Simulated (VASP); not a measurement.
Write the native input for VASP 6.6.1 that does the following.

- Task: G0W0 quasiparticle levels
- Functional: PBEsol
- Potentials or basis: VASP PAW PBE potentials, release 64 (B_GW, As_GW)
- Cutoff: 500 eV
- k mesh: 6 × 6 × 6
- Occupations: gaussian, width 0.01 eV
- Spin: no spin polarisation
- Dipole correction: no
- GW scheme: G0W0
- GW iterations: 1
- Cutoff of the response function: 100
- Frequency points: 48
- Empty bands: 62
- Further INCAR settings: ALGO = EVGW0; EDIFF = 1e-08; NBANDS = 66

Crystal: BAs.

```
B As
1.0
    -0.01953    2.38818    2.38818
     2.38818   -0.01953    2.38818
     2.38818    2.38818   -0.01953
B As
1 1
Direct
  0.99963 0.99963 0.99963
  0.25037 0.25037 0.25037
```

One way to write it, as run:

POSCAR

```
BAs
1.0
   -0.0195278643      2.3881802424      2.3881802424
    2.3881802424     -0.0195278643      2.3881802424
    2.3881802424      2.3881802424     -0.0195278643
B As
1 1
Direct
   -0.0003700112     -0.0003700112     -0.0003700112
    0.2503700112      0.2503700112      0.2503700112
```

INCAR.step1

```
  PREC = Accurate
  ENCUT = 500
  EDIFF = 1E-8
  ISMEAR = 0
  SIGMA = 0.01
  LREAL = False
  LASPH = True
  NELM = 100
  ALGO = Normal
  LWAVE = True
  LCHARG = False
  GGA = PS
```

INCAR.step2

```
  PREC = Accurate
  ENCUT = 500
  EDIFF = 1E-8
  ISMEAR = 0
  SIGMA = 0.01
  LREAL = False
  LASPH = True
  NELM = 1
  ALGO = Exact
  LWAVE = True
  LCHARG = False
  GGA = PS
  NBANDS = 66
  LOPTICS = True
  ISTART = 1
```

INCAR.step3

```
  PREC = Accurate
  ENCUT = 500
  EDIFF = 1E-8
  ISMEAR = 0
  SIGMA = 0.01
  LREAL = False
  LASPH = True
  ALGO = EVGW0
  LWAVE = False
  LCHARG = False
  GGA = PS
  NELMGW = 1
  NBANDS = 66
  ENCUTGW = 100.0
  NOMEGA = 48
  PRECFOCK = Fast
  ISTART = 1
  NBANDSGW = 12
```

KPOINTS

```
regular mesh
0
Gamma
  6 6 6
```

Potentials or basis: VASP PAW PBE potentials, release 64 (B_GW, As_GW).

Run with:

```console
$ cat potpaw_PBE.64/B_GW/POTCAR potpaw_PBE.64/As_GW/POTCAR > POTCAR
$ cp INCAR.step1 INCAR
$ mpirun -np 1 vasp_std > vasp.out
$ cp INCAR.step2 INCAR
$ mpirun -np 1 vasp_std > vasp.out
$ cp INCAR.step3 INCAR
$ mpirun -np 1 vasp_std > vasp.out
```

Results of the run:

```yaml
Quasiparticle_gap: 1.71 eV
Least_direct_quasiparticle_gap: 3.88 eV
Band_gap_of_the_starting_levels_on_the_mesh: 1.13 eV
Least_direct_gap_of_the_starting_levels_on_the_mesh: 3.10 eV
```

Caveat: the k points lie up to 0.38 Å⁻¹ apart; bands, screening cutoff and mesh are small and nothing is extrapolated, so the quasiparticle values aren't converged.

It took 8.9 min on 1 thread of Intel Xeon 8259CL (shared host), peak memory 0.51 GiB.
